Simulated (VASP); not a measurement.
# ZrB2 (P4/mmm) in VASP: relaxation of cell and atoms with PBE

Aim: the relaxation of cell and atoms of ZrB2 with PBE.

Everything below comes from runs of VASP 6.6.1. Logs are shortened: lines on timing, memory, paths and dates and some standing lists are left out, and cuts for length are marked.

## Step 1: The cell of the first run

The structure is tetragonal, space group P4/mmm (No. 123). The conventional cell has a = 3.144 Å, b = 3.144 Å, c = 3.745 Å, α = 90.00°, β = 90.00°, γ = 90.00°. Within 3.2 Å of Zr (site symmetry 4/mmm) lie 8 B at 2.45 Å and 4 Zr at 3.14 Å. Within 2.9 Å of B (site symmetry mmm) lie 4 B at 2.22 Å and 4 Zr at 2.45 Å.

## Step 2: Relaxation of cell and atoms, PBE

INCAR

```
PREC = Accurate
ENCUT = 600
EDIFF = 1E-6
ISMEAR = 0
SIGMA = 0.1
LREAL = False
LASPH = True
NELM = 60
ALGO = Normal
ISIF = 3
LWAVE = False
LCHARG = False
GGA = PE
IBRION = 2
NSW = 100
EDIFFG = -0.01
```

KPOINTS

```
Automatic mesh
0
Gamma
  14 14 12
```

POSCAR

```
ZrB2
1.0
    3.1439713636      0.0000000000      0.0000000000
    0.0000000000      3.1439713636      0.0000000000
    0.0000000000      0.0000000000      3.7453512508
Zr B
1 2
Direct
    0.0000000000      0.0000000000      0.5000000000
    0.5000000000      0.0000000000      0.0000000000
    0.0000000000      0.5000000000      0.0000000000
```

Potentials or basis: VASP PAW PBE potentials, release 64 (Zr_sv, B).

Run with:

```bash
cat potpaw_PBE.64/Zr_sv/POTCAR potpaw_PBE.64/B/POTCAR > POTCAR
mpirun -np 1 vasp_std > vasp.out
```

OUTCAR:

```text
PREC = Accurate
   ENCUT = 600
   EDIFF = 1E-6
   ISMEAR = 0
   LREAL = False
   LASPH = True
   NELM = 60
   ISIF = 3
   GGA = PE
   IBRION = 2
   NSW = 100
   EDIFFG = -0.01

 ion  position               nearest neighbor table
   1  0.000  0.000  0.500-   2 2.45   3 2.45   2 2.45   3 2.45   3 2.45   3 2.45   2 2.45   2 2.45

   2  0.500  0.000  0.000-   1 2.45   1 2.45   1 2.45   1 2.45
   3  0.000  0.500  0.000-   1 2.45   1 2.45   1 2.45   1 2.45

  LATTYP: Found a simple tetragonal cell.
 ALAT       =     3.1439713636
 C/A-ratio  =     1.1912803323

  Lattice vectors:

 A1 = (   3.1439713636,   0.0000000000,   0.0000000000)
 A2 = (   0.0000000000,   3.1439713636,   0.0000000000)
 A3 = (   0.0000000000,   0.0000000000,   3.7453512508)

Analysis of symmetry for initial positions (statically):
=====================================================================
 Subroutine PRICEL returns:
 Original cell was already a primitive cell.

 Routine SETGRP: Setting up the symmetry group for a
 simple tetragonal supercell.

 Subroutine GETGRP returns: Found 16 space group operations
 (whereof 16 operations were pure point group operations)
 out of a pool of 16 trial point group operations.

The static configuration has the point symmetry D_4h.

Analysis of symmetry for dynamics (positions and initial velocities):
=====================================================================
 Subroutine PRICEL returns:
 Original cell was already a primitive cell.

 Routine SETGRP: Setting up the symmetry group for a
 simple tetragonal supercell.

 Subroutine GETGRP returns: Found 16 space group operations
 (whereof 16 operations were pure point group operations)
 out of a pool of 16 trial point group operations.

The dynamic configuration has the point symmetry D_4h.

 Subroutine INISYM returns: Found 16 space group operations
 (whereof 16 operations are pure point group operations),
 and found     1 'primitive' translations

----------------------------------------------------------------------------------------

                                     Primitive cell

  volume of cell :      37.0211

  direct lattice vectors                    reciprocal lattice vectors
     3.143971364  0.000000000  0.000000000     0.318069055  0.000000000  0.000000000
     0.000000000  3.143971364  0.000000000     0.000000000  0.318069055  0.000000000
     0.000000000  0.000000000  3.745351251     0.000000000  0.000000000  0.266997655

  length of vectors
     3.143971364  3.143971364  3.745351251     0.318069055  0.318069055  0.266997655

  position of ions in fractional coordinates (direct lattice)
     0.000000000  0.000000000  0.500000000
     0.500000000  0.000000000  0.000000000
     0.000000000  0.500000000  0.000000000

  ion indices of the primitive-cell ions
   primitive index   ion index
                 1           1
                 2           2
                 3           3

----------------------------------------------------------------------------------------

 KPOINTS: Automatic mesh

Automatic generation of k-mesh.
 Grid dimensions read from file:
 generate k-points for:   14   14   12

 Generating k-lattice:

  Cartesian coordinates                     Fractional coordinates (reciprocal lattice)
     0.022719218  0.000000000  0.000000000     0.071428571  0.000000000  0.000000000
     0.000000000  0.022719218  0.000000000     0.000000000  0.071428571  0.000000000
     0.000000000  0.000000000  0.022249805     0.000000000  0.000000000  0.083333333

  Length of vectors
     0.022719218  0.022719218  0.022249805

  Shift w.r.t. Gamma in fractional coordinates (k-lattice)
     0.000000000  0.000000000  0.000000000

 Subroutine IBZKPT returns following result:
 ===========================================

 Found    252 irreducible k-points:

 Following reciprocal coordinates:
            Coordinates               Weight
  0.000000  0.000000  0.000000      1.000000
  0.071429  0.000000  0.000000      4.000000
  0.142857  0.000000  0.000000      4.000000
  0.214286  0.000000  0.000000      4.000000
  0.285714  0.000000  0.000000      4.000000
  0.357143  0.000000  0.000000      4.000000
[... 16 lines left out ...]
  0.285714  0.214286  0.000000      8.000000
  0.357143  0.214286  0.000000      8.000000
 [... further k-points ...]
   k-points           NKPTS =    252   k-points in BZ     NKDIM =    252   number of bands    NBANDS=     13
   number of dos      NEDOS =    301   number of ions     NIONS =      3
   total plane-waves  NPLWV =  23520
   dimension x,y,z NGX =    28 NGY =   28 NGZ =   30
   dimension x,y,z NGXF=    56 NGYF=   56 NGZF=   60
   ions per type =               1   2
   NGX,Y,Z   is equivalent  to a cutoff of  14.81, 14.81, 13.32 a.u.
   NGXF,Y,Z  is equivalent  to a cutoff of  29.61, 29.61, 26.63 a.u.
 SYSTEM =  unknown system
   PREC   = accura    normal or accurate (medium, high low for compatibility)
   ISTART =      0    job   : 0-new  1-cont  2-samecut
   ICHARG =      2    charge: 1-file 2-atom 10-const
   ISPIN  =      1    spin polarized calculation?
   LNONCOLLINEAR =      F non collinear calculations
   LSORBIT =      F    spin-orbit coupling
   LASPH  =      T    aspherical Exc in radial PAW
   ENCUT  =  600.0 eV  44.10 Ry    6.64 a.u.   6.28  6.28  7.48*2*pi/ulx,y,z
   NELM   =     60;   NELMIN=  2; NELMDL= -5     # of ELM steps
   EDIFF  = 0.1E-05   stopping-criterion for ELM
   LREAL  =      F    real-space projection
   EDIFFG = -.1E-01   stopping-criterion for IOM
   NSW    =    100    number of steps for IOM
   IBRION =      2    ionic relax: 0-MD 1-quasi-New 2-CG
   NFREE  =      1    steps in history (QN), initial steepest desc. (CG)
   ISIF   =      3    stress and relaxation
   ISYM   =      2    0-nonsym 1-usesym 2-fastsym
   POTIM  = 0.5000    time-step for ionic-motion
   TEBEG  =    0.0;   TEEND  =   0.0 temperature during run
   PSTRESS=    0.0 pullay stress
   NELECT =      18.0000    total number of electrons
   NUPDOWN=      -1.0000    fix difference up-down
   EMIN   =  10.00;   EMAX   =-10.00  energy-range for DOS
   EFERMI =   0.00;   METHOD = LEGACY
   ISMEAR =     0;   SIGMA  =   0.10  broadening in eV -4-tet -1-fermi 0-gaus
   EFERMI_NEDOS =   21; number of points for ismear=-14 and -15
   IALGO  =     38    algorithm
   IMIX   =      4    mixing-type and parameters
     AMIX     =   0.40;   BMIX     =  1.00
     AMIX_MAG =   1.60;   BMIX_MAG =  1.00
  volume/ion in A,a.u.               =      12.34        83.28
  Fermi-wavevector in a.u.,A,eV,Ry     =   1.287308  2.432659 22.547052  1.657162
  Thomas-Fermi vector in A             =   2.419330
   LORBIT       =      0    0 simple, 1 ext, 2 COOP (PROOUT), +10 PAW based schemes
   GGA     = PE    functional components
   LHFCALC =     F    Hartree Fock is set to
   AEXX    =    0.0000 exact exchange contribution
   IVDW    =     0    specifies the selected vdW correction
   LEPSILON=     F    determine dielectric tensor
   LRPA    =     F    only Hartree local field effects (RPA)
 conjugate gradient relaxation of ions
 non-spin polarized calculation
 Gauss-broadening in eV      SIGMA  =   0.10
  energy-cutoff  :      600.00
  volume of cell :       37.02
 maximum number of plane-waves:      1256
 NGX is ok and might be reduce to    28

--------------------------------------- Ionic step        1  -------------------------------------------

 number of electron      18.0000000 magnetization

 Free energy of the ion-electron system (eV)
  ---------------------------------------------------
  ext. energy  EPLUGINS =         0.00000000
  ---------------------------------------------------
  free energy    TOTEN  =       -21.02551680 eV

  energy without entropy =      -21.02054032  energy(sigma->0) =      -21.02302856

------------------------ aborting loop because EDIFF is reached ----------------------------------------

  FORCE on cell =-STRESS in cart. coord.  units (eV):
  Direction    XX          YY          ZZ          XY          YZ          ZX
  --------------------------------------------------------------------------------------
  -------------------------------------------------------------------------------------
  Total       -0.0692793     -0.0692793      0.2980297      0.0000000      0.0000000     -0.0000000
  in kB       -2.9982277     -2.9982277     12.8979428      0.0000000      0.0000000     -0.0000000
  external PRESSURE =       2.3004958 kB  Pullay stress =       0.0000000 kB
[... 96 lines left out ...]
  energy  without entropy=      -21.0212095907  energy(sigma->0) =      -21.02369639

--------------------------------------- Ionic step        4  -------------------------------------------

 number of electron      18.0000000 magnetization

 Free energy of the ion-electron system (eV)
  ---------------------------------------------------
  ext. energy  EPLUGINS =         0.00000000
  ---------------------------------------------------
  free energy    TOTEN  =       -21.02634223 eV

  energy without entropy =      -21.02130560  energy(sigma->0) =      -21.02382392

 E-fermi :   7.4961     XC(G=0): -11.5227

 val. band max:        7.4867229629   @ k =   0.1429   0.0714   0.0833
 cond. band min:       7.5194005934   @ k =   0.5000   0.2857   0.3333
 fundamental gap:      0.0326776306
 Fermi energy:         7.4961495374

 k-point     1 :       0.0000    0.0000    0.0000
  band No.  band energies     occupation
      1     -40.1653      2.00000
      2     -18.3453      2.00000
      3     -17.9567      2.00000
      4     -17.9567      2.00000
      5      -3.1613      2.00000
      6       5.3245      2.00000
      7       6.1082      2.00000
      8       6.8155      2.00000
      9       7.3388      1.97390
     10       7.3388      1.97390
     11      10.9623      0.00000
     12      10.9623      0.00000
     13      12.1715      0.00000
[... 353 lines left out ...]
 k-point    24 :       0.3571    0.2143    0.0000
  band No.  band energies     occupation
      1     -40.0880      2.00000
      2     -18.4894      2.00000
      3     -18.2239      2.00000
      4     -18.1740      2.00000
      5      -0.9003      2.00000
      6       2.4883      2.00000
      7       5.2274      2.00000
      8       5.4445      2.00000
      9       7.2142      1.99993
     10       7.7356      0.00071
     11      10.0621      0.00000
     12      11.1217      0.00000
     13      13.2235      0.00000

 [... further k-points ...]
[... 5 lines left out ...]
  --------------------------------------------------------------------------------------
  -------------------------------------------------------------------------------------
  Total        0.0150802      0.0150802      0.0113682      0.0000000      0.0000000     -0.0000000
  in kB        0.6534213      0.6534213      0.4925832      0.0000000      0.0000000     -0.0000000
  external PRESSURE =       0.5998086 kB  Pullay stress =       0.0000000 kB
[... 18 lines left out ...]
  FREE ENERGIE OF THE ION-ELECTRON SYSTEM (eV)
  ---------------------------------------------------
  free  energy   TOTEN  =       -21.0263422322 eV

  energy  without entropy=      -21.0213056033  energy(sigma->0) =      -21.02382392

 reached required accuracy - stopping structural energy minimisation
```

Run time: 4.2 min. Hardware: 1 thread of AMD EPYC 7R43 (Zen 3), shared host; peak memory 0.26 GiB.

Results:

| Property | Result |
| --- | --- |
| Free energy | -21.0263 eV |
| Relaxed volume | 12.33 Å³/atom |
| Relaxed cell | a = 3.135 Å, b = 3.135 Å, c = 3.762 Å, α = 90.00°, β = 90.00°, γ = 90.00° |
| Space group after relaxing (to 0.1 Å) | P4/mmm (No. 123) |
| Energy gained by relaxing | 0.3 meV/atom |
| Ionic steps | 4 |
| Pressure after relaxing | 0.1 GPa |
| Band gap on the k mesh | zero (bands 9 and 10 overlap by 3.34 eV) |

Step by step:
| step | energy change (eV) | largest force (eV/Å) | pressure (GPa) | volume (Å³) |
| --- | --- | --- | --- | --- |
| 1 | 0.0000 | 0.0000 | 0.23 | 37.02 |
| 2 | -0.0006 | 0.0000 | -0.48 | 37.12 |
| 3 | -0.0007 | 0.0000 | -0.37 | 37.10 |
| 4 | -0.0008 | 0.0000 | 0.06 | 36.98 |

Final structure:
```
Zr B
1.0
     3.13522    0.00000    0.00000
     0.00000    3.13522    0.00000
     0.00000    0.00000    3.76172
Zr B
1 2
Direct
  0.00000 0.00000 0.50000
  0.50000 0.00000 0.00000
  0.00000 0.50000 0.00000
```

The gap in the log of VASP goes by the Fermi energy; the results here count the filled bands.